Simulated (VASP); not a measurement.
# NbAl4Ga2 (Cmmm) in VASP: single point with PBE

Aim: the single point of NbAl4Ga2 with PBE.

Program: VASP 6.6.1. These are calculated values, not measurements. Logs are shortened: lines on timing, memory, paths and dates and some standing lists are left out, and cuts for length are marked.

### 1 The cell of the first run

It takes space group Cmmm (No. 65, orthorhombic). The conventional cell has a = 4.715 Å, b = 17.279 Å, c = 2.842 Å, α = 90.00°, β = 90.00°, γ = 90.00°. Al (site symmetry m2m) has 2 Ga at 2.68 Å and 8 Al at 2.80 to 2.98 Å and 2 Nb at 2.91 Å within 3.5 Å. Within 3.5 Å of Al (site symmetry m2m) lie 10 Al at 2.68 to 2.98 Å and 2 Ga at 2.81 Å. Nb (site symmetry mmm) has 2 Nb at 2.84 Å and 4 Al at 2.91 Å and 8 Ga at 3.03 Å within 3.7 Å. Within 3.3 Å of Ga (site symmetry m2m) lie 3 Ga at 2.52 to 2.84 Å and 4 Al at 2.68 to 2.81 Å and 4 Nb at 3.03 Å.

The cell was generated, and may not be a known phase.

### 2 Single point, PBE

File INCAR:

```
SYSTEM = NbAl4Ga2
PREC = Accurate
ENCUT = 500
EDIFF = 1E-6
ISMEAR = 0
SIGMA = 0.1
LREAL = .FALSE.
LASPH = .TRUE.
NELM = 120
ALGO = Normal
ISIF = 2
LWAVE = .FALSE.
LCHARG = .FALSE.
GGA = PE
NBANDS = 34
GGA_COMPAT = .FALSE.
```

File KPOINTS:

```
Automatic mesh
0
G
  4 4 6
  0 0 0
```

File POSCAR:

```
NbAl4Ga2
1.0
    2.3574712181     -8.6397397540      0.0000000000
    2.3574712181      8.6397397540      0.0000000000
    0.0000000000      0.0000000000      2.8423517958
Al Nb Ga
4 1 2
Direct
    0.8528756761      0.1471243239      0.5000000000
    0.1471243239      0.8528756761      0.5000000000
    0.7129810668      0.2870189332      0.0000000000
    0.2870189332      0.7129810668      0.0000000000
    0.0000000000      0.0000000000      0.0000000000
    0.5728279080      0.4271720920      0.5000000000
    0.4271720920      0.5728279080      0.5000000000
```

Potentials or basis: VASP PAW PBE potentials, release 64 (Al, Nb_sv, Ga_d).

Started as:

```
$ cat potpaw_PBE.64/Al/POTCAR potpaw_PBE.64/Nb_sv/POTCAR potpaw_PBE.64/Ga_d/POTCAR > POTCAR
$ mpirun -np 1 vasp_std > vasp.out
```

OUTCAR:

```text
SYSTEM = NbAl4Ga2
   PREC = Accurate
   ENCUT = 500
   EDIFF = 1E-6
   ISMEAR = 0
   LREAL = .FALSE.
   LASPH = .TRUE.
   NELM = 120
   ISIF = 2
   GGA = PE

 ion  position               nearest neighbor table
   1  0.853  0.147  0.500-   7 2.68   7 2.68   3 2.80   3 2.80   5 2.91   5 2.91   4 2.98   4 2.98
                             4 2.98   4 2.98
   2  0.147  0.853  0.500-   6 2.68   6 2.68   4 2.80   4 2.80   5 2.91   5 2.91   3 2.98   3 2.98
                             3 2.98   3 2.98
   3  0.713  0.287  0.000-   4 2.68   4 2.68   1 2.80   1 2.80   6 2.81   6 2.81   2 2.98   2 2.98
                             2 2.98   2 2.98
   4  0.287  0.713  0.000-   3 2.68   3 2.68   2 2.80   2 2.80   7 2.81   7 2.81   1 2.98   1 2.98
                             1 2.98   1 2.98
   5  0.000  0.000  0.000-   1 2.91   2 2.91   1 2.91   2 2.91
   6  0.573  0.427  0.500-   7 2.52   2 2.68   2 2.68   3 2.81   3 2.81
   7  0.427  0.573  0.500-   6 2.52   1 2.68   1 2.68   4 2.81   4 2.81

  LATTYP: Found a base centered orthorhombic cell.
 ALAT       =     4.7149424362
 B/A-ratio  =     3.6648336097
 C/A-ratio  =     0.6028391299

  Lattice vectors:

 A1 = (   2.3574712181,  -8.6397397540,   0.0000000000)
 A2 = (   2.3574712181,   8.6397397540,   0.0000000000)
 A3 = (   0.0000000000,   0.0000000000,   2.8423517958)

Analysis of symmetry for initial positions (statically):
=====================================================================
 Subroutine PRICEL returns:
 Original cell was already a primitive cell.

 Routine SETGRP: Setting up the symmetry group for a
 base centered orthorhombic supercell.

 Subroutine GETGRP returns: Found  8 space group operations
 (whereof  8 operations were pure point group operations)
 out of a pool of  8 trial point group operations.

The static configuration has the point symmetry D_2h.

Analysis of symmetry for dynamics (positions and initial velocities):
=====================================================================
 Subroutine PRICEL returns:
 Original cell was already a primitive cell.

 Routine SETGRP: Setting up the symmetry group for a
 base centered orthorhombic supercell.

 Subroutine GETGRP returns: Found  8 space group operations
 (whereof  8 operations were pure point group operations)
 out of a pool of  8 trial point group operations.

The dynamic configuration has the point symmetry D_2h.

 Subroutine INISYM returns: Found  8 space group operations
 (whereof  8 operations are pure point group operations),
 and found     1 'primitive' translations

----------------------------------------------------------------------------------------

                                     Primitive cell

  volume of cell :     115.7857

  direct lattice vectors                    reciprocal lattice vectors
     2.357471218 -8.639739754  0.000000000     0.212091667 -0.057872114  0.000000000
     2.357471218  8.639739754  0.000000000     0.212091667  0.057872114  0.000000000
     0.000000000  0.000000000  2.842351796     0.000000000  0.000000000  0.351821334

  length of vectors
     8.955600123  8.955600123  2.842351796     0.219845529  0.219845529  0.351821334

  position of ions in fractional coordinates (direct lattice)
     0.852875676  0.147124324  0.500000000
     0.147124324  0.852875676  0.500000000
     0.712981067  0.287018933  0.000000000
     0.287018933  0.712981067  0.000000000
     0.000000000  0.000000000  0.000000000
     0.572827908  0.427172092  0.500000000
     0.427172092  0.572827908  0.500000000

  ion indices of the primitive-cell ions
   primitive index   ion index
                 1           1
                 2           2
                 3           3
                 4           4
                 5           5
                 6           6
                 7           7

----------------------------------------------------------------------------------------

 KPOINTS: Automatic mesh

Automatic generation of k-mesh.
 Grid dimensions read from file:
 generate k-points for:    4    4    6

 Generating k-lattice:

  Cartesian coordinates                     Fractional coordinates (reciprocal lattice)
     0.053022917 -0.014468028  0.000000000     0.250000000  0.000000000  0.000000000
     0.053022917  0.014468028  0.000000000     0.000000000  0.250000000  0.000000000
     0.000000000  0.000000000  0.058636889     0.000000000  0.000000000  0.166666667

  Length of vectors
     0.054961382  0.054961382  0.058636889

  Shift w.r.t. Gamma in fractional coordinates (k-lattice)
     0.000000000  0.000000000  0.000000000

 Subroutine IBZKPT returns following result:
 ===========================================

 Found     28 irreducible k-points:

 Following reciprocal coordinates:
            Coordinates               Weight
  0.000000  0.000000  0.000000      1.000000
  0.250000 -0.000000  0.000000      4.000000
  0.500000 -0.000000  0.000000      2.000000
  0.250000  0.250000  0.000000      2.000000
  0.500000  0.250000  0.000000      4.000000
 -0.250000  0.250000  0.000000      2.000000
[... 16 lines left out ...]
  0.250000 -0.000000  0.500000      4.000000
  0.500000 -0.000000  0.500000      2.000000
 [... further k-points ...]
   k-points           NKPTS =     28   k-points in BZ     NKDIM =     28   number of bands    NBANDS=     34
   number of dos      NEDOS =    301   number of ions     NIONS =      7
   total plane-waves  NPLWV = 117600
   dimension x,y,z NGX =    70 NGY =   70 NGZ =   24
   dimension x,y,z NGXF=   140 NGYF=  140 NGZF=   48
   ions per type =               4   1   2
   NGX,Y,Z   is equivalent  to a cutoff of  12.99, 12.99, 14.04 a.u.
   NGXF,Y,Z  is equivalent  to a cutoff of  25.99, 25.99, 28.07 a.u.
 SYSTEM =  NbAl4Ga2
   PREC   = accura    normal or accurate (medium, high low for compatibility)
   ISTART =      0    job   : 0-new  1-cont  2-samecut
   ICHARG =      2    charge: 1-file 2-atom 10-const
   ISPIN  =      1    spin polarized calculation?
   LNONCOLLINEAR =      F non collinear calculations
   LSORBIT =      F    spin-orbit coupling
   LASPH  =      T    aspherical Exc in radial PAW
   ENCUT  =  500.0 eV  36.75 Ry    6.06 a.u.  16.33 16.33  5.18*2*pi/ulx,y,z
   NELM   =    120;   NELMIN=  2; NELMDL= -5     # of ELM steps
   EDIFF  = 0.1E-05   stopping-criterion for ELM
   LREAL  =      F    real-space projection
   EDIFFG = 0.1E-04   stopping-criterion for IOM
   NSW    =      0    number of steps for IOM
   IBRION =     -1    ionic relax: 0-MD 1-quasi-New 2-CG
   NFREE  =      0    steps in history (QN), initial steepest desc. (CG)
   ISIF   =      2    stress and relaxation
   ISYM   =      2    0-nonsym 1-usesym 2-fastsym
   POTIM  = 0.5000    time-step for ionic-motion
   TEBEG  =    0.0;   TEEND  =   0.0 temperature during run
   PSTRESS=    0.0 pullay stress
   NELECT =      51.0000    total number of electrons
   NUPDOWN=      -1.0000    fix difference up-down
   EMIN   =  10.00;   EMAX   =-10.00  energy-range for DOS
   EFERMI =   0.00;   METHOD = LEGACY
   ISMEAR =     0;   SIGMA  =   0.10  broadening in eV -4-tet -1-fermi 0-gaus
   EFERMI_NEDOS =   21; number of points for ismear=-14 and -15
   IALGO  =     38    algorithm
   IMIX   =      4    mixing-type and parameters
     AMIX     =   0.40;   BMIX     =  1.00
     AMIX_MAG =   1.60;   BMIX_MAG =  1.00
  volume/ion in A,a.u.               =      16.54       111.62
  Fermi-wavevector in a.u.,A,eV,Ry     =   1.245604  2.353850 21.109832  1.551529
  Thomas-Fermi vector in A             =   2.379819
   LORBIT       =      0    0 simple, 1 ext, 2 COOP (PROOUT), +10 PAW based schemes
   GGA     = PE    functional components
   LHFCALC =     F    Hartree Fock is set to
   AEXX    =    0.0000 exact exchange contribution
   IVDW    =     0    specifies the selected vdW correction
   LEPSILON=     F    determine dielectric tensor
   LRPA    =     F    only Hartree local field effects (RPA)
 non-spin polarized calculation
 Gauss-broadening in eV      SIGMA  =   0.10
  energy-cutoff  :      500.00
  volume of cell :      115.79
 maximum number of plane-waves:      2982
 NGX is ok and might be reduce to    70

 number of electron      51.0000012 magnetization

 Free energy of the ion-electron system (eV)
  ---------------------------------------------------
  ext. energy  EPLUGINS =         0.00000000
  ---------------------------------------------------
  free energy    TOTEN  =       -31.38558916 eV

  energy without entropy =      -31.37239574  energy(sigma->0) =      -31.37899245

 E-fermi :   8.3774     XC(G=0): -11.0257

 val. band max:        8.3603104672   @ k =  -0.2500   0.2500   0.0000
 cond. band min:       8.4012309776   @ k =   0.2500   0.2500   0.3333
 fundamental gap:      0.0409205104
 Fermi energy:         8.3773704207

 k-point     1 :       0.0000    0.0000    0.0000
  band No.  band energies     occupation
      1     -46.7542      2.00000
      2     -22.8921      2.00000
      3     -22.8221      2.00000
      4     -22.2707      2.00000
      5      -6.8710      2.00000
      6      -6.7238      2.00000
[... 26 lines left out ...]
     33      14.3894      0.00000
     34      14.5482      0.00000

 k-point     2 :       0.2500   -0.0000    0.0000
  band No.  band energies     occupation
      1     -46.7542      2.00000
      2     -22.8959      2.00000
      3     -22.8216      2.00000
      4     -22.2706      2.00000
      5      -6.8703      2.00000
      6      -6.7226      2.00000
[... 26 lines left out ...]
     33      14.7198      0.00000
     34      15.0655      0.00000

 k-point     3 :       0.5000   -0.0000    0.0000
  band No.  band energies     occupation
      1     -46.7541      2.00000
      2     -22.8997      2.00000
      3     -22.8210      2.00000
      4     -22.2706      2.00000
      5      -6.8697      2.00000
      6      -6.7215      2.00000
[... 26 lines left out ...]
     33      13.9145      0.00000
     34      14.2875      0.00000

 k-point     4 :       0.2500    0.2500    0.0000
  band No.  band energies     occupation
      1     -46.7541      2.00000
      2     -22.8997      2.00000
      3     -22.8210      2.00000
      4     -22.2706      2.00000
      5      -6.8697      2.00000
      6      -6.7215      2.00000
[... 26 lines left out ...]
     33      13.9966      0.00000
     34      14.1393      0.00000

 k-point     5 :       0.5000    0.2500    0.0000
  band No.  band energies     occupation
      1     -46.7542      2.00000
      2     -22.8959      2.00000
      3     -22.8215      2.00000
      4     -22.2706      2.00000
      5      -6.8699      2.00000
      6      -6.7227      2.00000
[... 621 lines left out ...]
 k-point    22 :       0.0000    0.0000    0.5000
  band No.  band energies     occupation
      1     -46.6435      2.00000
      2     -23.2231      2.00000
      3     -22.7753      2.00000
      4     -22.7005      2.00000
      5      -6.7906      2.00000
      6      -6.7752      2.00000
[... 26 lines left out ...]
     33      10.9002      0.00000
     34      11.0385      0.00000

 k-point    23 :       0.2500   -0.0000    0.5000
  band No.  band energies     occupation
      1     -46.6434      2.00000
      2     -23.2225      2.00000
      3     -22.7774      2.00000
      4     -22.7004      2.00000
      5      -6.7864      2.00000
      6      -6.7745      2.00000
[... 26 lines left out ...]
     33      11.5997      0.00000
     34      11.8708      0.00000

 k-point    24 :       0.5000   -0.0000    0.5000
  band No.  band energies     occupation
      1     -46.6434      2.00000
      2     -23.2220      2.00000
      3     -22.7796      2.00000
      4     -22.7003      2.00000
      5      -6.7820      2.00000
      6      -6.7738      2.00000
[... 26 lines left out ...]
     33      11.1614      0.00000
     34      11.7206      0.00000

 [... further k-points ...]
[... 5 lines left out ...]
  --------------------------------------------------------------------------------------
  -------------------------------------------------------------------------------------
  Total        0.0350930      0.0306241     -0.0211500     -0.0000000      0.0000000      0.0000000
  in kB        0.4855972      0.4237592     -0.2926620     -0.0000000      0.0000000      0.0000000
  external PRESSURE =       0.2055648 kB  Pullay stress =       0.0000000 kB

 VOLUME and BASIS-vectors are now :
 -----------------------------------------------------------------------------
  energy-cutoff  :      500.00
  volume of cell :      115.79
      direct lattice vectors                 reciprocal lattice vectors
     2.357471218 -8.639739754  0.000000000     0.212091667 -0.057872114  0.000000000
     2.357471218  8.639739754  0.000000000     0.212091667  0.057872114  0.000000000
     0.000000000  0.000000000  2.842351796     0.000000000  0.000000000  0.351821334

 POSITION                                       TOTAL-FORCE (eV/Angst)
 -----------------------------------------------------------------------------------
      2.35747     -6.09751      1.42118         0.000000     -0.030232     -0.000000
      2.35747      6.09751      1.42118         0.000000      0.030232      0.000000
      2.35747     -3.68020      0.00000         0.000000     -0.002081     -0.000000
      2.35747      3.68020      0.00000         0.000000      0.002081      0.000000
      0.00000      0.00000      0.00000         0.000000      0.000000     -0.000000
      2.35747     -1.25843      1.42118         0.000000      0.001848     -0.000000
      2.35747      1.25843      1.42118         0.000000     -0.001848      0.000000
 -----------------------------------------------------------------------------------
    total drift:                               -0.000000     -0.000000      0.000000

  FREE ENERGIE OF THE ION-ELECTRON SYSTEM (eV)
  ---------------------------------------------------
  free  energy   TOTEN  =       -31.3855891645 eV

  energy  without entropy=      -31.3723957350  energy(sigma->0) =      -31.37899245
```

Wall time 3.1 min (1 thread of Intel Xeon (Emerald Rapids), shared host); peak memory 0.38 GiB.

What came out:

```yaml
Free_energy: -31.3856 eV
Pressure: 0.0 GPa
Largest_force: 0.030 eV/Å
Band_gap_on_the_k_mesh: zero (an odd number of electrons rules out a gap without spin polarisation)
```

Forces on the atoms (eV/Å):
```
Al   0.000 -0.030  0.000
Al   0.000  0.030  0.000
Al   0.000 -0.002  0.000
Al   0.000  0.002  0.000
Nb   0.000  0.000  0.000
Ga   0.000  0.002  0.000
Ga   0.000 -0.002  0.000
```

Caveat: the k points lie up to 0.37 Å⁻¹ apart, too coarse for converged energies and pressures of a metal.

The gap in the log of VASP goes by the Fermi energy; the results here count the filled bands.